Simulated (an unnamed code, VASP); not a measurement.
**Two plane-wave programs on CeO2**

Contents of POSCAR:

```
CeO2
1.0
    0.0000000000      2.7682289591      2.7682289591
    2.7682289591      0.0000000000      2.7682289591
    2.7682289591      2.7682289591      0.0000000000
Ce O
1 2
Direct
    0.0000000000      0.0000000000      0.0000000000
    0.2500000000      0.2500000000      0.2500000000
    0.7500000000      0.7500000000      0.7500000000
```

File INCAR.step1:

```
SYSTEM = CeO2
PREC = Accurate
ENCUT = 520
ISMEAR = -1
SIGMA = 0.1
LREAL = .False.
LASPH = .True.
NELM = 60
NBANDS = 19
GGA = PE
ALGO = Normal
EDIFF = 1E-4
LWAVE = .True.
LCHARG = .False.
```

Contents of INCAR.step2:

```
SYSTEM = CeO2
PREC = Accurate
ENCUT = 520
EDIFF = 1E-6
ISMEAR = -1
SIGMA = 0.1
LREAL = .False.
LASPH = .True.
NELM = 60
ALGO = Normal
ISIF = 2
LWAVE = .False.
LCHARG = .False.
METAGGA = R2SCAN
LMIXTAU = .True.
NBANDS = 19
ISTART = 1
```

File KPOINTS:

```
Automatic mesh
0
Gamma
  11 11 11
  0 0 0
```

Input for the unnamed code:

```yaml
crystal:
  lattice:
    - [0.0, 2.768228959087, 2.768228959087]
    - [2.768228959087, 0.0, 2.768228959087]
    - [2.768228959087, 2.768228959087, 0.0]
  atoms:
    - { symbol: Ce, position: [0, 0, 0] }
    - { symbol: O, position: [0.25, 0.25, 0.25] }
    - { symbol: O, position: [0.75, 0.75, 0.75] }
kpoints:
  mp_grid: { grid: [11, 11, 11] }
hamiltonian:
  xc: r2scan
  pseudopotentials: { kind: paw }
scf:
  occupations: { method: fermi_dirac, width: 0.1 }
output:
  forces: true
  stress: true
```

Alike in both runs: task single point; functional r2SCAN; k mesh 11 × 11 × 11; occupations fermi-dirac, width 0.1 eV; no spin polarisation.

|  | VASP | unnamed code |
| --- | --- | --- |
| version | VASP 6.6.1 | unnamed-code development build |
| potentials or method | VASP PAW PBE potentials, release 64 (Ce, O), cutoff 520 eV | plane waves, PAW datasets (generated soft set 1) |
| valence electrons in the cell | 24 | 24 |

```tsv
	VASP	unnamed code	unnamed code less VASP
gap on the k mesh at the Fermi level (eV)	1.99	2.00	+0.003
```

VASP's potentials were made for PBE, not for r2SCAN. The functional is the same, so the differences come from potentials, cutoffs and numerics.

Neither program's run includes spin-orbit coupling.

Launch command: `mpirun -np 1 vasp_std > vasp.out`.
